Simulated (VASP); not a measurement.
# YBrO in VASP: single point with PBE+D3(BJ)

Aim: the single point of YBrO with PBE+D3(BJ).

Program: VASP 6.6.1. These are calculated values, not measurements. Logs are shortened: lines on timing, memory, paths and dates and some standing lists are left out, and cuts for length are marked.

**1. The cell of the first run**

The cell holds a slab with vacuum, 6 atoms: a = 3.821 Å, b = 3.821 Å, c = 25.620 Å, α = 90.00°, β = 90.00°, γ = 90.00°.

**2. Single point, PBE+D3(BJ)**

The input, INCAR:

```
  ALGO = Normal
  DIPOL = 0.5 0.5 0.500
  EDIFF = 1E-6
  ENCUT = 520
  GGA = PE
  GGA_COMPAT = False
  IDIPOL = 3
  ISIF = 2
  ISMEAR = 0
  IVDW = 12
  LASPH = True
  LCHARG = True
  LDIPOL = True
  LELF = True
  LREAL = False
  LVACPOTAV = True
  LVHAR = True
  LWAVE = False
  NBANDS = 33
  NELM = 120
  NELMDL = -8
  PREC = Accurate
  SIGMA = 0.05
```

The input, KPOINTS:

```
k-points
0
Gamma
  19 19 1
```

The input, POSCAR:

```
YBrO
1.0
    3.8213833259      0.0000000000      0.0000000000
    0.0000000000      3.8213833259      0.0000000000
    0.0000000000      0.0000000000     25.6202681985
Br Y O
2 2 2
Direct
    0.0000000000      0.5000000000      0.3903159765
    0.5000000000      0.0000000000      0.6096840235
    0.5000000000      0.0000000000      0.4556611759
    0.0000000000      0.5000000000      0.5443388463
    0.0000000000      0.0000000000      0.5000000029
    0.5000000000      0.5000000000      0.5000000029
```

Potentials or basis: VASP PAW PBE potentials, release 64 (Br, Y_sv, O).

The run is started by

```console
cat potpaw_PBE.64/Br/POTCAR potpaw_PBE.64/Y_sv/POTCAR potpaw_PBE.64/O/POTCAR > POTCAR
mpirun -np 1 vasp_std > vasp.out
```

OUTCAR:

```text
EDIFF = 1E-6
   ENCUT = 520
   GGA = PE
   ISIF = 2
   ISMEAR = 0
   IVDW = 12
   LASPH = True
   LREAL = False
   NELM = 120
   NELMDL = -8
   PREC = Accurate
 IVDW          = 12

 ion  position               nearest neighbor table
   1  0.000  0.500  0.390-   3 3.18   3 3.18   3 3.18   3 3.18
   2  0.500  0.000  0.610-   4 3.18   4 3.18   4 3.18   4 3.18
   3  0.500  0.000  0.456-   5 2.22   6 2.22   6 2.22   5 2.22   1 3.18   1 3.18   1 3.18   1 3.18
                             4 3.53   4 3.53   4 3.53   4 3.53
   4  0.000  0.500  0.544-   5 2.22   6 2.22   5 2.22   6 2.22   2 3.18   2 3.18   2 3.18   2 3.18
                             3 3.53   3 3.53   3 3.53   3 3.53
   5  0.000  0.000  0.500-   3 2.22   3 2.22   4 2.22   4 2.22
   6  0.500  0.500  0.500-   3 2.22   3 2.22   4 2.22   4 2.22

  LATTYP: Found a simple tetragonal cell.
 ALAT       =     3.8213833259
 C/A-ratio  =     6.7044486286

  Lattice vectors:

 A1 = (   3.8213833259,   0.0000000000,   0.0000000000)
 A2 = (   0.0000000000,   3.8213833259,   0.0000000000)
 A3 = (   0.0000000000,   0.0000000000,  25.6202681985)

Analysis of symmetry for initial positions (statically):
=====================================================================
 Subroutine PRICEL returns:
 Original cell was already a primitive cell.

 Routine SETGRP: Setting up the symmetry group for a
 simple tetragonal supercell.

 Subroutine GETGRP returns: Found 16 space group operations
 (whereof  8 operations were pure point group operations)
 out of a pool of 16 trial point group operations.

The static configuration has the point symmetry D_2d.
 The point group associated with its full space group is D_4h.

Analysis of symmetry for dynamics (positions and initial velocities):
=====================================================================
 Subroutine PRICEL returns:
 Original cell was already a primitive cell.

 Routine SETGRP: Setting up the symmetry group for a
 simple tetragonal supercell.

 Subroutine GETGRP returns: Found 16 space group operations
 (whereof  8 operations were pure point group operations)
 out of a pool of 16 trial point group operations.

The dynamic configuration has the point symmetry D_2d.
 The point group associated with its full space group is D_4h.

 Subroutine INISYM returns: Found 16 space group operations
 (whereof  8 operations are pure point group operations),
 and found     1 'primitive' translations

----------------------------------------------------------------------------------------

                                     Primitive cell

  volume of cell :     374.1320

  direct lattice vectors                    reciprocal lattice vectors
     3.821383326  0.000000000  0.000000000     0.261685341  0.000000000  0.000000000
     0.000000000  3.821383326  0.000000000     0.000000000  0.261685341  0.000000000
     0.000000000  0.000000000 25.620268198     0.000000000  0.000000000  0.039031598

  length of vectors
     3.821383326  3.821383326 25.620268198     0.261685341  0.261685341  0.039031598

  position of ions in fractional coordinates (direct lattice)
     0.000000000  0.500000000  0.390315976
     0.500000000  0.000000000  0.609684024
     0.500000000  0.000000000  0.455661176
     0.000000000  0.500000000  0.544338846
     0.000000000  0.000000000  0.500000003
     0.500000000  0.500000000  0.500000003

  ion indices of the primitive-cell ions
   primitive index   ion index
                 1           1
                 2           2
                 3           3
                 4           4
                 5           5
                 6           6

----------------------------------------------------------------------------------------

 KPOINTS: k-points

Automatic generation of k-mesh.
 Grid dimensions read from file:
 generate k-points for:   19   19    1

 Generating k-lattice:

  Cartesian coordinates                     Fractional coordinates (reciprocal lattice)
     0.013772913  0.000000000  0.000000000     0.052631579  0.000000000  0.000000000
     0.000000000  0.013772913  0.000000000     0.000000000  0.052631579  0.000000000
     0.000000000  0.000000000  0.039031598     0.000000000  0.000000000  1.000000000

  Length of vectors
     0.013772913  0.013772913  0.039031598

  Shift w.r.t. Gamma in fractional coordinates (k-lattice)
     0.000000000  0.000000000  0.000000000

 Subroutine IBZKPT returns following result:
 ===========================================

 Found     55 irreducible k-points:

 Following reciprocal coordinates:
            Coordinates               Weight
  0.000000  0.000000  0.000000      1.000000
  0.052632  0.000000  0.000000      4.000000
  0.105263  0.000000  0.000000      4.000000
  0.157895  0.000000  0.000000      4.000000
  0.210526  0.000000  0.000000      4.000000
  0.263158  0.000000  0.000000      4.000000
[... 16 lines left out ...]
  0.263158  0.105263  0.000000      8.000000
  0.315789  0.105263  0.000000      8.000000
 [... further k-points ...]
   k-points           NKPTS =     55   k-points in BZ     NKDIM =     55   number of bands    NBANDS=     33
   number of dos      NEDOS =    301   number of ions     NIONS =      6
   total plane-waves  NPLWV = 150528
   dimension x,y,z NGX =    28 NGY =   28 NGZ =  192
   dimension x,y,z NGXF=    56 NGYF=   56 NGZF=  384
   ions per type =               2   2   2
   NGX,Y,Z   is equivalent  to a cutoff of  12.18, 12.18, 12.46 a.u.
   NGXF,Y,Z  is equivalent  to a cutoff of  24.36, 24.36, 24.92 a.u.
 SYSTEM =  unknown system
   PREC   = accura    normal or accurate (medium, high low for compatibility)
   ISTART =      0    job   : 0-new  1-cont  2-samecut
   ICHARG =      2    charge: 1-file 2-atom 10-const
   ISPIN  =      1    spin polarized calculation?
   LNONCOLLINEAR =      F non collinear calculations
   LSORBIT =      F    spin-orbit coupling
   LASPH  =      T    aspherical Exc in radial PAW
   ENCUT  =  520.0 eV  38.22 Ry    6.18 a.u.   7.11  7.11 47.64*2*pi/ulx,y,z
   NELM   =    120;   NELMIN=  2; NELMDL= -8     # of ELM steps
   EDIFF  = 0.1E-05   stopping-criterion for ELM
   LREAL  =      F    real-space projection
   EDIFFG = 0.1E-04   stopping-criterion for IOM
   NSW    =      0    number of steps for IOM
   IBRION =     -1    ionic relax: 0-MD 1-quasi-New 2-CG
   NFREE  =      0    steps in history (QN), initial steepest desc. (CG)
   ISIF   =      2    stress and relaxation
   ISYM   =      2    0-nonsym 1-usesym 2-fastsym
   POTIM  = 0.5000    time-step for ionic-motion
   TEBEG  =    0.0;   TEEND  =   0.0 temperature during run
   PSTRESS=    0.0 pullay stress
   NELECT =      48.0000    total number of electrons
   NUPDOWN=      -1.0000    fix difference up-down
   EMIN   =  10.00;   EMAX   =-10.00  energy-range for DOS
   EFERMI =   0.00;   METHOD = LEGACY
   ISMEAR =     0;   SIGMA  =   0.05  broadening in eV -4-tet -1-fermi 0-gaus
   EFERMI_NEDOS =   21; number of points for ismear=-14 and -15
   IALGO  =     38    algorithm
   IMIX   =      4    mixing-type and parameters
     AMIX     =   0.40;   BMIX     =  1.00
     AMIX_MAG =   1.60;   BMIX_MAG =  1.00
  volume/ion in A,a.u.               =      62.36       420.79
  Fermi-wavevector in a.u.,A,eV,Ry     =   0.825684  1.560316  9.275816  0.681753
  Thomas-Fermi vector in A             =   1.937585
   LORBIT       =      0    0 simple, 1 ext, 2 COOP (PROOUT), +10 PAW based schemes
   GGA     = PE    functional components
   LHFCALC =     F    Hartree Fock is set to
   AEXX    =    0.0000 exact exchange contribution
   IVDW    =    12    specifies the selected vdW correction
   LEPSILON=     F    determine dielectric tensor
   LRPA    =     F    only Hartree local field effects (RPA)
 non-spin polarized calculation
 Gauss-broadening in eV      SIGMA  =   0.05
  energy-cutoff  :      520.00
  volume of cell :      374.13
 maximum number of plane-waves:     10118
   NGX = 15   NGY = 15   NGZ = 95

 number of electron      47.9999986 magnetization

 dipolmoment           0.000000      0.000000     -0.000006 electrons x Angstroem

 Free energy of the ion-electron system (eV)
  ---------------------------------------------------
  ext. energy  EPLUGINS =         0.00000000
  ---------------------------------------------------
  free energy    TOTEN  =       -43.71419607 eV

  energy without entropy =      -43.71419607  energy(sigma->0) =      -43.71419607

 E-fermi :  -4.1731     XC(G=0):  -3.5165

 val. band max:       -4.4135541228   @ k =   0.0000   0.0000   0.0000
 cond. band min:       0.2761416067   @ k =   0.0000   0.0000   0.0000
 fundamental gap:      4.6896957295
 Fermi energy:        -4.1730771988

 k-point     1 :       0.0000    0.0000    0.0000
  band No.  band energies     occupation
      1     -44.6927      2.00000
      2     -44.6149      2.00000
      3     -25.4833      2.00000
      4     -24.7288      2.00000
      5     -24.7288      2.00000
      6     -24.6234      2.00000
[... 25 lines left out ...]
     32       2.7328      0.00000
     33       2.7446      0.00000

 k-point     2 :       0.0526    0.0000    0.0000
  band No.  band energies     occupation
      1     -44.6918      2.00000
      2     -44.6150      2.00000
      3     -25.4839      2.00000
      4     -24.7532      2.00000
      5     -24.7268      2.00000
      6     -24.6172      2.00000
[... 25 lines left out ...]
     32       2.7286      0.00000
     33       2.7788      0.00000

 k-point     3 :       0.1053    0.0000    0.0000
  band No.  band energies     occupation
      1     -44.6890      2.00000
      2     -44.6154      2.00000
      3     -25.4859      2.00000
      4     -24.8150      2.00000
      5     -24.7208      2.00000
      6     -24.6072      2.00000
[... 25 lines left out ...]
     32       2.6751      0.00000
     33       2.8844      0.00000

 k-point     4 :       0.1579    0.0000    0.0000
  band No.  band energies     occupation
      1     -44.6846      2.00000
      2     -44.6161      2.00000
      3     -25.4898      2.00000
      4     -24.9011      2.00000
      5     -24.7111      2.00000
      6     -24.6002      2.00000
[... 25 lines left out ...]
     32       2.6009      0.00000
     33       3.0321      0.00000

 k-point     5 :       0.2105    0.0000    0.0000
  band No.  band energies     occupation
      1     -44.6788      2.00000
      2     -44.6173      2.00000
      3     -25.4958      2.00000
      4     -25.0017      2.00000
      5     -24.6981      2.00000
      6     -24.5967      2.00000
[... 604 lines left out ...]
 k-point    22 :       0.2105    0.1053    0.0000
  band No.  band energies     occupation
      1     -44.6756      2.00000
      2     -44.6174      2.00000
      3     -25.4999      2.00000
      4     -25.0145      2.00000
      5     -24.7627      2.00000
      6     -24.6079      2.00000
[... 25 lines left out ...]
     32       2.7356      0.00000
     33       3.1376      0.00000

 k-point    23 :       0.2632    0.1053    0.0000
  band No.  band energies     occupation
      1     -44.6690      2.00000
      2     -44.6190      2.00000
      3     -25.5080      2.00000
      4     -25.1192      2.00000
      5     -24.7455      2.00000
      6     -24.6324      2.00000
[... 25 lines left out ...]
     32       2.9273      0.00000
     33       3.1776      0.00000

 k-point    24 :       0.3158    0.1053    0.0000
  band No.  band energies     occupation
      1     -44.6618      2.00000
      2     -44.6214      2.00000
      3     -25.5149      2.00000
      4     -25.2209      2.00000
      5     -24.7259      2.00000
      6     -24.6494      2.00000
[... 25 lines left out ...]
     32       3.1421      0.00000
     33       3.2044      0.00000

 [... further k-points ...]

------------------------ aborting loop because EDIFF is reached ----------------------------------------

 Edisp (eV)   -1.21898

 E8    (eV) :    -0.5629

  FORCE on cell =-STRESS in cart. coord.  units (eV):
  Direction    XX          YY          ZZ          XY          YZ          ZX
  --------------------------------------------------------------------------------------
  -------------------------------------------------------------------------------------
  Total      -0.07828    -0.07828    -0.05647     0.00000     0.00000     0.00000
  in kB      -0.33522    -0.33522    -0.24183     0.00000     0.00000     0.00000
  external pressure =       -0.30 kB  Pullay stress =        0.00 kB

 VOLUME and BASIS-vectors are now :
 -----------------------------------------------------------------------------
  energy-cutoff  :      520.00
  volume of cell :      374.13
      direct lattice vectors                 reciprocal lattice vectors
     3.821383326  0.000000000  0.000000000     0.261685341  0.000000000  0.000000000
     0.000000000  3.821383326  0.000000000     0.000000000  0.261685341  0.000000000
     0.000000000  0.000000000 25.620268198     0.000000000  0.000000000  0.039031598

 POSITION                                       TOTAL-FORCE (eV/Angst)
 -----------------------------------------------------------------------------------
      0.00000      1.91069     10.00000        -0.000000      0.000000      0.006000
      1.91069      0.00000     15.62027         0.000000     -0.000000     -0.006000
      1.91069      0.00000     11.67416        -0.000000     -0.000000     -0.013949
      0.00000      1.91069     13.94611         0.000000     -0.000000      0.013949
      0.00000      0.00000     12.81013         0.000000     -0.000000     -0.000000
      1.91069      1.91069     12.81013        -0.000000     -0.000000     -0.000000
 -----------------------------------------------------------------------------------
    total drift:                                0.000000      0.000000     -0.001113

  FREE ENERGIE OF THE ION-ELECTRON SYSTEM (eV)
  ---------------------------------------------------
  free  energy   TOTEN  =       -44.9331758029 eV

  energy  without entropy=      -44.9331758029  energy(sigma->0) =      -44.93317580

 vacuum level on the upper side and lower side of the slab         2.799         2.799
```

It took 9.6 min on 1 thread of Intel Xeon Platinum 8481C at 2.70GHz (Sapphire Rapids), shared host; peak memory 0.87 GiB.

Results:

| Quantity | Value |
| --- | --- |
| Free energy | -44.9332 eV |
| Largest force | 0.014 eV/Å |
| Band gap on the k mesh | 4.69 eV |
| Dispersion energy per atom | -0.203 eV |

Forces in eV/Å, atoms in the order of the input:
```
Br   0.000  0.000  0.006
Br   0.000  0.000 -0.006
Y    0.000  0.000 -0.014
Y    0.000  0.000  0.014
O    0.000  0.000  0.000
O    0.000  0.000  0.000
```

Levels at points of the mesh, in eV from the valence-band top:
| k point | band 22 | band 23 | band 24 | band 25 | band 26 | band 27 |
| --- | --- | --- | --- | --- | --- | --- |
| (0.00, 0.00, 0.00) | -0.34 | 0.00 | 0.00 | 4.69 | 4.79 | 5.26 |
